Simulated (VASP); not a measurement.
# Mg32O32F (a cell with a defect) in VASP: single point with PBEsol

Aim: the single point of Mg32O32F (a cell with a defect) with PBEsol.

Program: VASP 6.6.1. These are calculated values, not measurements. Logs are shortened: lines on timing, memory, paths and dates and some standing lists are left out, and cuts for length are marked.

## (1) The cell of the first run

The cell holds a defect, 65 atoms: a = 8.429 Å, b = 8.429 Å, c = 8.429 Å, α = 90.00°, β = 90.00°, γ = 90.00°.

## (2) Single point, PBEsol

Input file INCAR:

```
SYSTEM = Mg32O32F
PREC = Accurate ; ENCUT = 520
EDIFF = 1E-6 ; ISMEAR = -1
SIGMA = 0.05 ; LREAL = Auto
LASPH = .TRUE. ; NELM = 80
ALGO = Normal ; ISIF = 2
LWAVE = .FALSE. ; LCHARG = .FALSE.
GGA = PS ; NBANDS = 170
NELECT = 264.0 ; LUSENCCL = .FALSE.
```

Input file KPOINTS:

```
Automatic mesh
0
G
  3 3 3
  0 0 0
```

Input file POSCAR:

```
Mg32O32F
1.0
    8.4288080000      0.0000000000      0.0000000000
    0.0000000000      8.4288080000      0.0000000000
    0.0000000000      0.0000000000      8.4288080000
O Mg F
32 32 1
Direct
    0.2496410000      0.9956140000      0.9955010000
    0.2495090000      0.9993690000      0.5004370000
    0.2495140000      0.5005440000      0.9992570000
    0.2264190000      0.5235800000      0.5235210000
    0.7502250000      0.9998340000      0.9997100000
    0.7544030000      0.9956150000      0.5002410000
    0.7544130000      0.5003560000      0.9954960000
    0.7506410000      0.5005250000      0.5004030000
    0.9958810000      0.2493830000      0.9955000000
    0.9996340000      0.2492450000      0.5004330000
    0.0000960000      0.7499560000      0.9997060000
    0.9958910000      0.7541420000      0.5002400000
    0.5008060000      0.2492660000      0.9992610000
    0.5238440000      0.2261860000      0.5234900000
    0.5006150000      0.7541470000      0.9954980000
    0.5007710000      0.7503630000      0.5003980000
    0.9958740000      0.9956080000      0.2492680000
    0.0000810000      0.9998180000      0.7498430000
    0.9996340000      0.5005510000      0.2491340000
    0.9958710000      0.5003650000      0.7540360000
    0.5008090000      0.9993750000      0.2491370000
    0.5006290000      0.9956200000      0.7540400000
    0.5239020000      0.5236220000      0.2260450000
    0.5007860000      0.5005190000      0.7502610000
    0.2262740000      0.2260140000      0.2259250000
    0.2495110000      0.2492550000      0.7502070000
    0.2495300000      0.7503050000      0.2491520000
    0.2496430000      0.7541670000      0.7540430000
    0.7505820000      0.2492710000      0.2491560000
    0.7544320000      0.2493740000      0.7540420000
    0.7544320000      0.7541710000      0.2492610000
    0.7502070000      0.7499450000      0.7498200000
    0.0000390000      0.9997750000      0.9996530000
    0.9990830000      0.9988120000      0.4993420000
    0.9990750000      0.4994630000      0.9986960000
    0.9971130000      0.5029500000      0.5028440000
    0.4997280000      0.9988050000      0.9986920000
    0.5032120000      0.9968550000      0.5028400000
    0.5032190000      0.5029600000      0.9967400000
    0.5040920000      0.5038060000      0.5037010000
    0.2470730000      0.2468070000      0.9967190000
    0.2462940000      0.2460250000      0.5036280000
    0.2505730000      0.7509480000      0.9986870000
    0.2470430000      0.7528630000      0.5028540000
    0.7512210000      0.2503170000      0.9986750000
    0.7531410000      0.2467750000      0.5028510000
    0.7502720000      0.7500150000      0.9996430000
    0.7512320000      0.7509680000      0.4993200000
    0.2470780000      0.9968260000      0.2467050000
    0.2505570000      0.9987970000      0.7508280000
    0.2462530000      0.5037650000      0.2458820000
    0.2470490000      0.5029580000      0.7527840000
    0.7512110000      0.9988020000      0.2501800000
    0.7502770000      0.9997570000      0.7498980000
    0.7531660000      0.5029610000      0.2466760000
    0.7512290000      0.4994550000      0.7508490000
    0.9970880000      0.2468100000      0.2467060000
    0.9990700000      0.2503040000      0.7508300000
    0.9990620000      0.7509560000      0.2501720000
    0.0000250000      0.7500090000      0.7498910000
    0.5040400000      0.2460050000      0.2458810000
    0.5032150000      0.2467820000      0.7527830000
    0.5032240000      0.7528910000      0.2466670000
    0.4997170000      0.7509560000      0.7508360000
    0.3751640000      0.3749180000      0.3747260000
```

Potentials or basis: VASP PAW PBE potentials, release 64 (O, Mg, F).

Run with:

```bash
cat potpaw_PBE.64/O/POTCAR potpaw_PBE.64/Mg/POTCAR potpaw_PBE.64/F/POTCAR > POTCAR
mpirun -np 1 vasp_std > vasp.out
```

OUTCAR:

```text
SYSTEM = Mg32O32F
   PREC = Accurate
   ENCUT = 520
   EDIFF = 1E-6
   ISMEAR = -1
   LREAL = Auto
   LASPH = .TRUE.
   NELM = 80
   ISIF = 2
   GGA = PS
   NELECT = 264.0

 ion  position               nearest neighbor table
   1  0.250  0.996  0.996-  43 2.06  50 2.06  33 2.10  37 2.11  41 2.12  49 2.12
   2  0.250  0.999  0.500-  44 2.08  42 2.08  50 2.11  34 2.11  38 2.14  49 2.14
   3  0.250  0.501  0.999-  52 2.08  51 2.08  43 2.11  35 2.11  39 2.14  41 2.14
   4  0.226  0.524  0.524-  52 1.95  44 1.95  36 1.95  42 2.35  51 2.35  40 2.35
   5  0.750  1.000  1.000-  54 2.11  33 2.11  47 2.11  53 2.11  45 2.11  37 2.11
   6  0.754  0.996  0.500-  48 2.06  34 2.06  54 2.10  53 2.11  46 2.12  38 2.12
[... 75 lines left out ...]
                            33 2.94  41 2.98  49 2.98  55 2.98  46 2.98  34 2.98  35 2.98  51 3.02
  58  0.999  0.250  0.751-  30 2.06   9 2.06  20 2.11  10 2.11  26 2.11  18 2.11  41 2.94  46 2.94
                            42 2.95  45 2.95  56 2.96  35 2.96  54 2.98  33 2.98  36 2.98  52 2.98
  59  0.999  0.751  0.250-  31 2.06  17 2.06  12 2.11  19 2.11  11 2.11  27 2.11  49 2.94  55 2.94
                            51 2.95  53 2.95  48 2.96  34 2.96  47 2.98  33 2.98  44 2.98  36 2.98
  60  0.000  0.750  0.750-  28 2.10  20 2.10  12 2.10  18 2.11  11 2.11  32 2.11  44 2.94  52 2.94
                            36 2.95  50 2.98  43 2.98  56 2.98  35 2.98  34 2.98  48 2.98  54 2.98
  61  0.504  0.246  0.246-  65 1.88  29 2.08  13 2.08  21 2.08  14 2.35  23 2.35  25 2.35  53 2.95
                            45 2.95  37 2.95  46 3.02  55 3.02  39 3.02  38 3.02  41 3.02  49 3.02
  62  0.503  0.247  0.753-  14 1.95  13 2.08  22 2.12  30 2.12  26 2.14  24 2.14  37 2.94  45 2.94
                            54 2.94  46 2.98  38 2.98  41 2.98  39 2.98  50 2.98  56 2.98  42 3.02
  63  0.503  0.753  0.247-  23 1.95  21 2.08  15 2.12  31 2.12  27 2.14  16 2.14  37 2.94  53 2.94
                            47 2.94  39 2.98  55 2.98  49 2.98  38 2.98  43 2.98  48 2.98  51 3.02
  64  0.500  0.751  0.751-  15 2.06  22 2.06  28 2.11  24 2.11  16 2.11  32 2.11  38 2.94  39 2.94
                            40 2.95  37 2.95  43 2.96  50 2.96  54 2.98  47 2.98  44 2.98  52 2.98
  65  0.375  0.375  0.375-  51 1.88  61 1.88  42 1.88  40 1.88

  LATTYP: Found a simple cubic cell.
 ALAT       =     8.4288080000

  Lattice vectors:

 A1 = (   8.4288080000,   0.0000000000,   0.0000000000)
 A2 = (   0.0000000000,   8.4288080000,   0.0000000000)
 A3 = (   0.0000000000,   0.0000000000,   8.4288080000)

Analysis of symmetry for initial positions (statically):
=====================================================================
 Subroutine PRICEL returns:
 Original cell was already a primitive cell.

 Routine SETGRP: Setting up the symmetry group for a
 simple cubic supercell.

 Subroutine GETGRP returns: Found  1 space group operations
 (whereof  1 operations were pure point group operations)
 out of a pool of 48 trial point group operations.

The static configuration has the point symmetry C_1 .

Analysis of symmetry for dynamics (positions and initial velocities):
=====================================================================
 Subroutine PRICEL returns:
 Original cell was already a primitive cell.

 Routine SETGRP: Setting up the symmetry group for a
 simple cubic supercell.

 Subroutine GETGRP returns: Found  1 space group operations
 (whereof  1 operations were pure point group operations)
 out of a pool of 48 trial point group operations.

The dynamic configuration has the point symmetry C_1 .

 Subroutine INISYM returns: Found  1 space group operations
 (whereof  1 operations are pure point group operations),
 and found     1 'primitive' translations

----------------------------------------------------------------------------------------

                                     Primitive cell

  volume of cell :     598.8230

  direct lattice vectors                    reciprocal lattice vectors
     8.428808000  0.000000000  0.000000000     0.118640738  0.000000000  0.000000000
     0.000000000  8.428808000  0.000000000     0.000000000  0.118640738  0.000000000
     0.000000000  0.000000000  8.428808000     0.000000000  0.000000000  0.118640738

  length of vectors
[... 161 lines left out ...]
 Found     14 irreducible k-points:

 Following reciprocal coordinates:
            Coordinates               Weight
  0.000000  0.000000  0.000000      1.000000
  0.333333  0.000000  0.000000      2.000000
  0.000000  0.333333  0.000000      2.000000
  0.000000  0.000000  0.333333      2.000000
  0.333333  0.333333  0.000000      2.000000
  0.000000  0.333333  0.333333      2.000000
  0.333333  0.000000  0.333333      2.000000
 -0.333333  0.333333  0.000000      2.000000
 -0.333333  0.000000  0.333333      2.000000
  0.000000 -0.333333  0.333333      2.000000
  0.333333  0.333333  0.333333      2.000000
 -0.333333  0.333333  0.333333      2.000000
 -0.333333 -0.333333  0.333333      2.000000
  0.333333 -0.333333  0.333333      2.000000
   k-points           NKPTS =     14   k-points in BZ     NKDIM =     14   number of bands    NBANDS=    170
   number of dos      NEDOS =    301   number of ions     NIONS =     65
   total plane-waves  NPLWV = 262144
   dimension x,y,z NGX =    64 NGY =   64 NGZ =   64
   dimension x,y,z NGXF=   128 NGYF=  128 NGZF=  128
   ions per type =              32  32   1
   NGX,Y,Z   is equivalent  to a cutoff of  12.62, 12.62, 12.62 a.u.
   NGXF,Y,Z  is equivalent  to a cutoff of  25.25, 25.25, 25.25 a.u.
 SYSTEM =  Mg32O32F
   PREC   = accura    normal or accurate (medium, high low for compatibility)
   ISTART =      0    job   : 0-new  1-cont  2-samecut
   ICHARG =      2    charge: 1-file 2-atom 10-const
   ISPIN  =      1    spin polarized calculation?
   LNONCOLLINEAR =      F non collinear calculations
   LSORBIT =      F    spin-orbit coupling
   LASPH  =      T    aspherical Exc in radial PAW
   ENCUT  =  520.0 eV  38.22 Ry    6.18 a.u.  15.67 15.67 15.67*2*pi/ulx,y,z
   NELM   =     80;   NELMIN=  2; NELMDL= -5     # of ELM steps
   EDIFF  = 0.1E-05   stopping-criterion for ELM
   LREAL  =      T    real-space projection
   EDIFFG = 0.1E-04   stopping-criterion for IOM
   NSW    =      0    number of steps for IOM
   IBRION =     -1    ionic relax: 0-MD 1-quasi-New 2-CG
   NFREE  =      0    steps in history (QN), initial steepest desc. (CG)
   ISIF   =      2    stress and relaxation
   ISYM   =      2    0-nonsym 1-usesym 2-fastsym
   POTIM  = 0.5000    time-step for ionic-motion
   TEBEG  =    0.0;   TEEND  =   0.0 temperature during run
   PSTRESS=    0.0 pullay stress
   NELECT =     264.0000    total number of electrons
   NUPDOWN=      -1.0000    fix difference up-down
   EMIN   =  10.00;   EMAX   =-10.00  energy-range for DOS
   EFERMI =   0.00;   METHOD = LEGACY
   ISMEAR =    -1;   SIGMA  =   0.05  broadening in eV -4-tet -1-fermi 0-gaus
   EFERMI_NEDOS =   21; number of points for ismear=-14 and -15
   IALGO  =     38    algorithm
   IMIX   =      4    mixing-type and parameters
     AMIX     =   0.40;   BMIX     =  1.00
     AMIX_MAG =   1.60;   BMIX_MAG =  1.00
  volume/ion in A,a.u.               =       9.21        62.17
  Fermi-wavevector in a.u.,A,eV,Ry     =   1.245977  2.354555 21.122478  1.552458
  Thomas-Fermi vector in A             =   2.380175
   LORBIT       =      0    0 simple, 1 ext, 2 COOP (PROOUT), +10 PAW based schemes
   GGA     = PS    functional components
   LHFCALC =     F    Hartree Fock is set to
   AEXX    =    0.0000 exact exchange contribution
   IVDW    =     0    specifies the selected vdW correction
   LEPSILON=     F    determine dielectric tensor
   LRPA    =     F    only Hartree local field effects (RPA)
 non-spin polarized calculation
  energy-cutoff  :      520.00
  volume of cell :      598.82
 maximum number of plane-waves:     16180
   NGX = 31   NGY = 31   NGZ = 31

 number of electron     263.9999942 magnetization

 Free energy of the ion-electron system (eV)
  ---------------------------------------------------
  ext. energy  EPLUGINS =         0.00000000
  ---------------------------------------------------
  free energy    TOTEN  =      -395.75773994 eV

  energy without entropy =     -395.75773994  energy(sigma->0) =     -395.75773994

 E-fermi :   5.0860     XC(G=0): -11.3849

 val. band max:        3.8232968100   @ k =   0.0000   0.3333   0.0000
 cond. band min:       7.8199335494   @ k =   0.0000   0.0000   0.0000
 fundamental gap:      3.9966367394
 Fermi energy:         5.0860401013

 k-point     1 :       0.0000    0.0000    0.0000
  band No.  band energies     occupation
      1     -19.5938      2.00000
      2     -14.1043      2.00000
      3     -13.4057      2.00000
      4     -13.4057      2.00000
      5     -13.3664      2.00000
      6     -13.3661      2.00000
[... 2047 lines left out ...]
    143      12.1217      0.00000
    144      12.2422      0.00000
 [bands above 144 left out]

------------------------ aborting loop because EDIFF is reached ----------------------------------------

  FORCE on cell =-STRESS in cart. coord.  units (eV):
  Direction    XX          YY          ZZ          XY          YZ          ZX
  --------------------------------------------------------------------------------------
  -------------------------------------------------------------------------------------
  Total       24.0923657     24.0856729     24.0922149     -0.0112531     -0.0169525     -0.0168274
  in kB       64.4601848     64.4422778     64.4597813     -0.0301082     -0.0453573     -0.0450226
  external PRESSURE =      64.4540813 kB  Pullay stress =       0.0000000 kB

 VOLUME and BASIS-vectors are now :
 -----------------------------------------------------------------------------
  energy-cutoff  :      520.00
  volume of cell :      598.82
      direct lattice vectors                 reciprocal lattice vectors
     8.428808000  0.000000000  0.000000000     0.118640738  0.000000000  0.000000000
     0.000000000  8.428808000  0.000000000     0.000000000  0.118640738  0.000000000
     0.000000000  0.000000000  8.428808000     0.000000000  0.000000000  0.118640738

 POSITION                                       TOTAL-FORCE (eV/Angst)
 -----------------------------------------------------------------------------------
      2.10418      8.39184      8.39089         0.005667      0.000050      0.000207
      2.10306      8.42349      4.21809        -0.005084     -0.009900      0.000794
      2.10311      4.21899      8.42255        -0.005175      0.001539     -0.008744
      1.90844      4.41316      4.41266         0.003044     -0.005396     -0.006870
      6.32350      8.42741      8.42636        -0.004441      0.001248      0.001680
      6.35872      8.39185      4.21644        -0.002029      0.002190     -0.000194
[... 57 lines left out ...]
      4.21202      6.32966      6.32865        -0.001933      0.003696      0.003042
      3.16219      3.16011      3.15849        -0.007399     -0.009539     -0.009858
 -----------------------------------------------------------------------------------
    total drift:                               -0.003485      0.003149      0.013388

  FREE ENERGIE OF THE ION-ELECTRON SYSTEM (eV)
  ---------------------------------------------------
  free  energy   TOTEN  =      -395.7577399404 eV

  energy  without entropy=     -395.7577399403  energy(sigma->0) =     -395.75773994
```

Run time: 3.6 min. Hardware: 1 × NVIDIA H100 80GB with 1 thread of AMD EPYC 7R13 (Zen 3), shared host; peak memory 2.1 GiB.

Results:

- Free energy: -395.7577 eV
- Largest force: 0.045 eV/Å

Forces on the atoms (eV/Å):
```
O    0.006  0.000  0.000
O   -0.005 -0.010  0.001
O   -0.005  0.002 -0.009
O    0.003 -0.005 -0.007
O   -0.004  0.001  0.002
O   -0.002  0.002  0.000
O   -0.002  0.000  0.002
O    0.012  0.005  0.005
O   -0.001  0.006  0.001
O   -0.007 -0.007  0.000
O    0.000 -0.003  0.004
O    0.001 -0.002  0.000
O    0.001 -0.006 -0.008
O   -0.006  0.002 -0.004
O   -0.001 -0.001  0.002
O    0.009  0.010  0.005
O    0.000  0.001  0.005
O    0.001  0.003 -0.002
O   -0.007  0.000 -0.007
O    0.003 -0.001 -0.001
O    0.001 -0.008 -0.005
O   -0.001  0.002 -0.002
O   -0.007 -0.005  0.004
O    0.007  0.004  0.009
O    0.026  0.027  0.026
O   -0.004 -0.007  0.013
O   -0.005  0.014 -0.009
O    0.003 -0.005 -0.003
O    0.014 -0.006 -0.007
O   -0.006  0.003 -0.004
O   -0.005 -0.004  0.003
O   -0.004 -0.001  0.001
Mg   0.003  0.003  0.003
Mg  -0.003 -0.003 -0.002
Mg  -0.003 -0.002 -0.003
Mg   0.005  0.002  0.002
Mg  -0.003 -0.002 -0.002
Mg   0.003  0.005  0.002
Mg   0.003  0.002  0.004
Mg  -0.019 -0.019 -0.020
Mg  -0.003 -0.003  0.001
Mg   0.011  0.012 -0.012
Mg   0.001  0.004 -0.002
Mg   0.001 -0.002  0.001
Mg   0.003  0.001  0.000
Mg  -0.003  0.000  0.001
Mg  -0.002 -0.003  0.002
Mg   0.002  0.002  0.000
Mg  -0.003  0.001 -0.004
Mg   0.002 -0.001  0.004
Mg   0.012 -0.012  0.012
Mg   0.000  0.001 -0.003
Mg   0.004 -0.001  0.002
Mg  -0.002  0.002 -0.003
Mg  -0.004  0.002 -0.001
Mg   0.002 -0.001  0.002
Mg   0.002 -0.004 -0.004
Mg  -0.002  0.002  0.004
Mg  -0.002  0.004  0.003
Mg   0.002 -0.002 -0.002
Mg  -0.013  0.013  0.012
Mg   0.002  0.000 -0.004
Mg   0.002 -0.004  0.000
Mg  -0.002  0.004  0.003
F   -0.007 -0.010 -0.010
```

Caveat: the cell carries a net charge on a neutralising background, which shifts energy and pressure; the cell is charged against a uniform background, so pressure and absolute levels hang on convention; the PAW data sets were made with another functional, which shifts forces and pressure a little.
